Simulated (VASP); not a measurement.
The system is Si2BiTe5.

```
Si Bi Te
1.0
     5.27884    0.00000    0.00000
     0.00000    5.27884    0.00000
     0.00000    0.00000    9.62193
Si Bi Te
2 1 5
Direct
  0.00000 0.00000 0.50000
  0.50000 0.50000 0.50000
  0.00000 0.00000 0.00000
  0.00000 0.50000 0.50000
  0.50000 0.00000 0.50000
  0.50000 0.50000 0.00000
  0.00000 0.00000 0.30875
  0.00000 0.00000 0.69125
```

The cell was generated, and may not be a known phase.

```yaml
Program: VASP 6.6.1
Task: relaxation of cell and atoms
Functional: PBE
Potentials_or_basis: VASP PAW PBE potentials, release 64 (Si, Bi_d, Te)
Cutoff: 500 eV
k_mesh: 3 × 3 × 2
Occupations: gaussian, width 0.2 eV
Spin: no spin polarisation
```

At the start: pressure 25.2 GPa; volume 33.52 Å³/atom.

**Question.** Where does the relaxation end?

**Answer.** Over 14 steps the energy falls by 1613.5 meV/atom and the volume is 39.97 Å³/atom (+19.3 %); space group P4/mmm (No. 123, to 0.1 Å) before and after.

Step by step:
| step | energy change (eV) | largest force (eV/Å) | pressure (GPa) | volume (Å³) |
| --- | --- | --- | --- | --- |
| 1 | 0.0000 | 25.6732 | 25.16 | 268.13 |
| 2 | -10.3150 | 0.0279 | -1.68 | 503.01 |
| 3 | -10.3557 | 0.0268 | -1.68 | 497.49 |
| 4 | -10.3953 | 0.0241 | -1.68 | 492.13 |
| 5 | -11.7765 | 1.1271 | -1.30 | 372.97 |
| 6 | -12.6677 | 1.5060 | 0.81 | 318.81 |
| 7 | -12.6405 | 1.1087 | 2.02 | 307.24 |
| 8 | -12.6744 | 1.4593 | 1.05 | 316.18 |
| 9 | -12.6765 | 1.4317 | 1.14 | 315.19 |
| 10 | -12.8582 | 0.5474 | -0.40 | 326.53 |
| 11 | -12.8596 | 0.4866 | -0.52 | 327.61 |
| 12 | -12.8909 | 0.3285 | -0.23 | 323.37 |
| 13 | -12.9057 | 0.0911 | 0.20 | 318.09 |
| 14 | -12.9081 | 0.0104 | 0.05 | 319.80 |

Final structure:
```
CELL_PARAMETERS angstrom
5.35510 0.00000 0.00000
0.00000 5.35510 0.00000
0.00000 0.00000 11.15172
ATOMIC_POSITIONS crystal
Si 0.00000 0.00000 0.50000
Si 0.50000 0.50000 0.50000
Bi 0.00000 0.00000 0.00000
Te 0.00000 0.50000 0.50000
Te 0.50000 0.00000 0.50000
Te 0.50000 0.50000 0.00000
Te 0.00000 0.00000 0.26017
Te 0.00000 0.00000 0.73983
```

Caveat: the k points lie up to 0.39 Å⁻¹ apart in the final cell, too coarse for converged energies and pressures of a metal; the volume moved by over 15 % at a fixed basis, so the end points are rough; an odd number of electrons without spin polarisation forces a metal; a magnetic or distorted state may lie lower.

Run time: the PBE cell relaxation behind this (8 atoms in its input) took 13 min of wall time on one MPI rank of Intel Xeon 8259CL. Command: `mpirun -np 1 vasp_std > vasp.out`. The host was shared, so the time is rough.
